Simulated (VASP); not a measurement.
# Cd4SeS3 (P-43m) in VASP: single point with PBE

Aim: the single point of Cd4SeS3 with PBE.

Program: VASP 6.6.1. These are calculated values, not measurements. Logs are shortened: lines on timing, memory, paths and dates and some standing lists are left out, and cuts for length are marked.

### 1 The cell of the first run

The structure is cubic, space group P-43m (No. 215). The conventional cell has a = 5.742 Å, b = 5.742 Å, c = 5.742 Å, α = 90.00°, β = 90.00°, γ = 90.00°. Cd (site symmetry 3m) has 3 S at 2.47 Å and 1 Se at 2.55 Å within 3.3 Å. Within 3.4 Å of Se (site symmetry -43m) lie 4 Cd at 2.55 Å. S (site symmetry -42m) has 4 Cd at 2.47 Å within 3.3 Å.

### 2 Single point, PBE

INCAR

```
SYSTEM = Cd4SeS3
  PREC = Accurate
  ENCUT = 500
  EDIFF = 1E-6
  ISMEAR = 0
  SIGMA = 0.02
  LREAL = .FALSE.
  LASPH = .TRUE.
  NELM = 120
  ALGO = Normal
  ISIF = 2
  LWAVE = .FALSE.
  LCHARG = .FALSE.
  GGA = PE
  NBANDS = 46
  GGA_COMPAT = .FALSE.
```

KPOINTS

```
Automatic mesh
0
G
  9 9 9
  0 0 0
```

POSCAR

```
Cd4SeS3
1.0
    5.7420129288      0.0000000000      0.0000000000
    0.0000000000      5.7420129288      0.0000000000
    0.0000000000      0.0000000000      5.7420129288
Cd Se S
4 1 3
Direct
    0.2434801742      0.7565198258      0.2434801742
    0.2434801742      0.2434801742      0.7565198258
    0.7565198258      0.7565198258      0.7565198258
    0.7565198258      0.2434801742      0.2434801742
    0.5000000000      0.5000000000      0.5000000000
    0.5000000000      0.0000000000      0.0000000000
    0.0000000000      0.0000000000      0.5000000000
    0.0000000000      0.5000000000      0.0000000000
```

Potentials or basis: VASP PAW PBE potentials, release 64 (Cd, Se, S).

On the command line:

```console
$ cat potpaw_PBE.64/Cd/POTCAR potpaw_PBE.64/Se/POTCAR potpaw_PBE.64/S/POTCAR > POTCAR
$ mpirun -np 1 vasp_std > vasp.out
```

OUTCAR:

```text
SYSTEM = Cd4SeS3
   PREC = Accurate
   ENCUT = 500
   EDIFF = 1E-6
   ISMEAR = 0
   LREAL = .FALSE.
   LASPH = .TRUE.
   NELM = 120
   ISIF = 2
   GGA = PE

 ion  position               nearest neighbor table
   1  0.243  0.757  0.243-   6 2.47   7 2.47   8 2.47   5 2.55
   2  0.243  0.243  0.757-   6 2.47   7 2.47   8 2.47   5 2.55
   3  0.757  0.757  0.757-   6 2.47   7 2.47   8 2.47   5 2.55
   4  0.757  0.243  0.243-   6 2.47   7 2.47   8 2.47   5 2.55
   5  0.500  0.500  0.500-   1 2.55   2 2.55   3 2.55   4 2.55
   6  0.500  0.000  0.000-   1 2.47   2 2.47   3 2.47   4 2.47
   7  0.000  0.000  0.500-   1 2.47   2 2.47   3 2.47   4 2.47
   8  0.000  0.500  0.000-   1 2.47   2 2.47   3 2.47   4 2.47

  LATTYP: Found a simple cubic cell.
 ALAT       =     5.7420129288

  Lattice vectors:

 A1 = (   5.7420129288,   0.0000000000,   0.0000000000)
 A2 = (   0.0000000000,   5.7420129288,   0.0000000000)
 A3 = (   0.0000000000,   0.0000000000,   5.7420129288)

Analysis of symmetry for initial positions (statically):
=====================================================================
 Subroutine PRICEL returns:
 Original cell was already a primitive cell.

 Routine SETGRP: Setting up the symmetry group for a
 simple cubic supercell.

 Subroutine GETGRP returns: Found 24 space group operations
 (whereof 24 operations were pure point group operations)
 out of a pool of 48 trial point group operations.

The static configuration has the point symmetry T_d .

Analysis of symmetry for dynamics (positions and initial velocities):
=====================================================================
 Subroutine PRICEL returns:
 Original cell was already a primitive cell.

 Routine SETGRP: Setting up the symmetry group for a
 simple cubic supercell.

 Subroutine GETGRP returns: Found 24 space group operations
 (whereof 24 operations were pure point group operations)
 out of a pool of 48 trial point group operations.

The dynamic configuration has the point symmetry T_d .

 Subroutine INISYM returns: Found 24 space group operations
 (whereof 24 operations are pure point group operations),
 and found     1 'primitive' translations

----------------------------------------------------------------------------------------

                                     Primitive cell

  volume of cell :     189.3183

  direct lattice vectors                    reciprocal lattice vectors
     5.742012929  0.000000000  0.000000000     0.174154954  0.000000000  0.000000000
     0.000000000  5.742012929  0.000000000     0.000000000  0.174154954  0.000000000
     0.000000000  0.000000000  5.742012929     0.000000000  0.000000000  0.174154954

  length of vectors
     5.742012929  5.742012929  5.742012929     0.174154954  0.174154954  0.174154954

  position of ions in fractional coordinates (direct lattice)
     0.243480174  0.756519826  0.243480174
     0.243480174  0.243480174  0.756519826
     0.756519826  0.756519826  0.756519826
     0.756519826  0.243480174  0.243480174
     0.500000000  0.500000000  0.500000000
     0.500000000  0.000000000  0.000000000
     0.000000000  0.000000000  0.500000000
     0.000000000  0.500000000  0.000000000

  ion indices of the primitive-cell ions
   primitive index   ion index
                 1           1
                 2           2
                 3           3
                 4           4
                 5           5
                 6           6
                 7           7
                 8           8

----------------------------------------------------------------------------------------

 KPOINTS: Automatic mesh

Automatic generation of k-mesh.
 Grid dimensions read from file:
 generate k-points for:    9    9    9

 Generating k-lattice:

  Cartesian coordinates                     Fractional coordinates (reciprocal lattice)
     0.019350550  0.000000000  0.000000000     0.111111111  0.000000000  0.000000000
     0.000000000  0.019350550  0.000000000     0.000000000  0.111111111  0.000000000
     0.000000000  0.000000000  0.019350550     0.000000000  0.000000000  0.111111111

  Length of vectors
     0.019350550  0.019350550  0.019350550

  Shift w.r.t. Gamma in fractional coordinates (k-lattice)
     0.000000000  0.000000000  0.000000000

 Subroutine IBZKPT returns following result:
 ===========================================

 Found     35 irreducible k-points:

 Following reciprocal coordinates:
            Coordinates               Weight
  0.000000  0.000000  0.000000      1.000000
  0.111111  0.000000  0.000000      6.000000
  0.222222  0.000000  0.000000      6.000000
  0.333333  0.000000  0.000000      6.000000
  0.444444  0.000000  0.000000      6.000000
  0.111111  0.111111  0.000000     12.000000
[... 16 lines left out ...]
  0.333333  0.333333  0.111111     24.000000
  0.444444  0.333333  0.111111     48.000000
 [... further k-points ...]
   k-points           NKPTS =     35   k-points in BZ     NKDIM =     35   number of bands    NBANDS=     46
   number of dos      NEDOS =    301   number of ions     NIONS =      8
   total plane-waves  NPLWV =  74088
   dimension x,y,z NGX =    42 NGY =   42 NGZ =   42
   dimension x,y,z NGXF=    84 NGYF=   84 NGZF=   84
   ions per type =               4   1   3
   NGX,Y,Z   is equivalent  to a cutoff of  12.16, 12.16, 12.16 a.u.
   NGXF,Y,Z  is equivalent  to a cutoff of  24.32, 24.32, 24.32 a.u.
 SYSTEM =  Cd4SeS3
   PREC   = accura    normal or accurate (medium, high low for compatibility)
   ISTART =      0    job   : 0-new  1-cont  2-samecut
   ICHARG =      2    charge: 1-file 2-atom 10-const
   ISPIN  =      1    spin polarized calculation?
   LNONCOLLINEAR =      F non collinear calculations
   LSORBIT =      F    spin-orbit coupling
   LASPH  =      T    aspherical Exc in radial PAW
   ENCUT  =  500.0 eV  36.75 Ry    6.06 a.u.  10.47 10.47 10.47*2*pi/ulx,y,z
   NELM   =    120;   NELMIN=  2; NELMDL= -5     # of ELM steps
   EDIFF  = 0.1E-05   stopping-criterion for ELM
   LREAL  =      F    real-space projection
   EDIFFG = 0.1E-04   stopping-criterion for IOM
   NSW    =      0    number of steps for IOM
   IBRION =     -1    ionic relax: 0-MD 1-quasi-New 2-CG
   NFREE  =      0    steps in history (QN), initial steepest desc. (CG)
   ISIF   =      2    stress and relaxation
   ISYM   =      2    0-nonsym 1-usesym 2-fastsym
   POTIM  = 0.5000    time-step for ionic-motion
   TEBEG  =    0.0;   TEEND  =   0.0 temperature during run
   PSTRESS=    0.0 pullay stress
   NELECT =      72.0000    total number of electrons
   NUPDOWN=      -1.0000    fix difference up-down
   EMIN   =  10.00;   EMAX   =-10.00  energy-range for DOS
   EFERMI =   0.00;   METHOD = LEGACY
   ISMEAR =     0;   SIGMA  =   0.02  broadening in eV -4-tet -1-fermi 0-gaus
   EFERMI_NEDOS =   21; number of points for ismear=-14 and -15
   IALGO  =     38    algorithm
   IMIX   =      4    mixing-type and parameters
     AMIX     =   0.40;   BMIX     =  1.00
     AMIX_MAG =   1.60;   BMIX_MAG =  1.00
  volume/ion in A,a.u.               =      23.66       159.70
  Fermi-wavevector in a.u.,A,eV,Ry     =   1.186101  2.241405 19.141145  1.406834
  Thomas-Fermi vector in A             =   2.322280
   LORBIT       =      0    0 simple, 1 ext, 2 COOP (PROOUT), +10 PAW based schemes
   GGA     = PE    functional components
   LHFCALC =     F    Hartree Fock is set to
   AEXX    =    0.0000 exact exchange contribution
   IVDW    =     0    specifies the selected vdW correction
   LEPSILON=     F    determine dielectric tensor
   LRPA    =     F    only Hartree local field effects (RPA)
 non-spin polarized calculation
 Gauss-broadening in eV      SIGMA  =   0.02
  energy-cutoff  :      500.00
  volume of cell :      189.32
 maximum number of plane-waves:      4837
 NGX is ok and might be reduce to    42

 number of electron      72.0000054 magnetization

 Free energy of the ion-electron system (eV)
  ---------------------------------------------------
  ext. energy  EPLUGINS =         0.00000000
  ---------------------------------------------------
  free energy    TOTEN  =       -23.20617051 eV

  energy without entropy =      -23.20617051  energy(sigma->0) =      -23.20617051

 E-fermi :   2.0580     XC(G=0):  -9.4582

 val. band max:        1.9343835371   @ k =   0.0000   0.0000   0.0000
 cond. band min:       3.0748032367   @ k =   0.0000   0.0000   0.0000
 fundamental gap:      1.1404196996
 Fermi energy:         2.0579753968

 k-point     1 :       0.0000    0.0000    0.0000
  band No.  band energies     occupation
      1     -11.0181      2.00000
      2     -10.3879      2.00000
      3     -10.3879      2.00000
      4     -10.3499      2.00000
      5      -6.1912      2.00000
      6      -6.1912      2.00000
[... 38 lines left out ...]
     45       8.2924      0.00000
     46       8.2924      0.00000

 k-point     2 :       0.1111    0.0000    0.0000
  band No.  band energies     occupation
      1     -10.9986      2.00000
      2     -10.4019      2.00000
      3     -10.3881      2.00000
      4     -10.3549      2.00000
      5      -6.1836      2.00000
      6      -6.1811      2.00000
[... 38 lines left out ...]
     45       8.4008      0.00000
     46       8.4008      0.00000

 k-point     3 :       0.2222    0.0000    0.0000
  band No.  band energies     occupation
      1     -10.9425      2.00000
      2     -10.4515      2.00000
      3     -10.3886      2.00000
      4     -10.3604      2.00000
      5      -6.1596      2.00000
      6      -6.1516      2.00000
[... 38 lines left out ...]
     45       8.7083      0.00000
     46       8.7083      0.00000

 k-point     4 :       0.3333    0.0000    0.0000
  band No.  band energies     occupation
      1     -10.8563      2.00000
      2     -10.5340      2.00000
      3     -10.3892      2.00000
      4     -10.3630      2.00000
      5      -6.1167      2.00000
      6      -6.1052      2.00000
[... 920 lines left out ...]
     45       8.7651      0.00000
     46       8.8913      0.00000

 k-point    23 :       0.3333    0.3333    0.1111
  band No.  band energies     occupation
      1     -10.7238      2.00000
      2     -10.5028      2.00000
      3     -10.4855      2.00000
      4     -10.4197      2.00000
      5      -6.0992      2.00000
      6      -6.0783      2.00000
[... 38 lines left out ...]
     45       8.6140      0.00000
     46       8.7457      0.00000

 k-point    24 :       0.4444    0.3333    0.1111
  band No.  band energies     occupation
      1     -10.6484      2.00000
      2     -10.5676      2.00000
      3     -10.4735      2.00000
      4     -10.4396      2.00000
      5      -6.0752      2.00000
      6      -6.0536      2.00000
[... 38 lines left out ...]
     45       8.5658      0.00000
     46       8.6512      0.00000

 [... further k-points ...]
[... 5 lines left out ...]
  --------------------------------------------------------------------------------------
  -------------------------------------------------------------------------------------
  Total       11.0007749     11.0007749     11.0007749      0.0000000     -0.0000000      0.0000000
  in kB       93.0982171     93.0982171     93.0982171      0.0000000     -0.0000000      0.0000000
  external PRESSURE =      93.0982171 kB  Pullay stress =       0.0000000 kB

 VOLUME and BASIS-vectors are now :
 -----------------------------------------------------------------------------
  energy-cutoff  :      500.00
  volume of cell :      189.32
      direct lattice vectors                 reciprocal lattice vectors
     5.742012929  0.000000000  0.000000000     0.174154954  0.000000000  0.000000000
     0.000000000  5.742012929  0.000000000     0.000000000  0.174154954  0.000000000
     0.000000000  0.000000000  5.742012929     0.000000000  0.000000000  0.174154954

 POSITION                                       TOTAL-FORCE (eV/Angst)
 -----------------------------------------------------------------------------------
      1.39807      4.34395      1.39807         0.003850     -0.003850      0.003850
      1.39807      1.39807      4.34395         0.003850      0.003850     -0.003850
      4.34395      4.34395      4.34395        -0.003850     -0.003850     -0.003850
      4.34395      1.39807      1.39807        -0.003850      0.003850      0.003850
      2.87101      2.87101      2.87101         0.000000     -0.000000      0.000000
      2.87101      0.00000      0.00000         0.000000     -0.000000      0.000000
      0.00000      0.00000      2.87101         0.000000     -0.000000      0.000000
      0.00000      2.87101      0.00000         0.000000     -0.000000      0.000000
 -----------------------------------------------------------------------------------
    total drift:                               -0.000000     -0.000000      0.000000

  FREE ENERGIE OF THE ION-ELECTRON SYSTEM (eV)
  ---------------------------------------------------
  free  energy   TOTEN  =       -23.2061705127 eV

  energy  without entropy=      -23.2061705127  energy(sigma->0) =      -23.20617051
```

It took 5.8 min on 1 thread of Intel Xeon 8259CL, shared host; peak memory 0.39 GiB.

What came out:

```yaml
Free_energy: -23.2062 eV
Pressure: 9.3 GPa
Largest_force: 0.007 eV/Å
Band_gap_on_the_k_mesh: 1.14 eV
```

Forces on the atoms (eV/Å):
```
Cd   0.004 -0.004  0.004
Cd   0.004  0.004 -0.004
Cd  -0.004 -0.004 -0.004
Cd  -0.004  0.004  0.004
Se   0.000  0.000  0.000
S    0.000  0.000  0.000
S    0.000  0.000  0.000
S    0.000  0.000  0.000
```

Levels at points of the mesh, in eV from the valence-band top:
```csv
k point,band 32,band 33,band 34,band 35,band 36,band 37,band 38,band 39,band 40,band 41
"(0.00, 0.00, 0.00)",-2.09,-2.09,0.00,0.00,0.00,1.14,3.05,3.39,3.39,4.24
```

Caveat: the cell stands under pressure; an odd mesh through Γ misses points on the zone boundary, where band edges can lie.
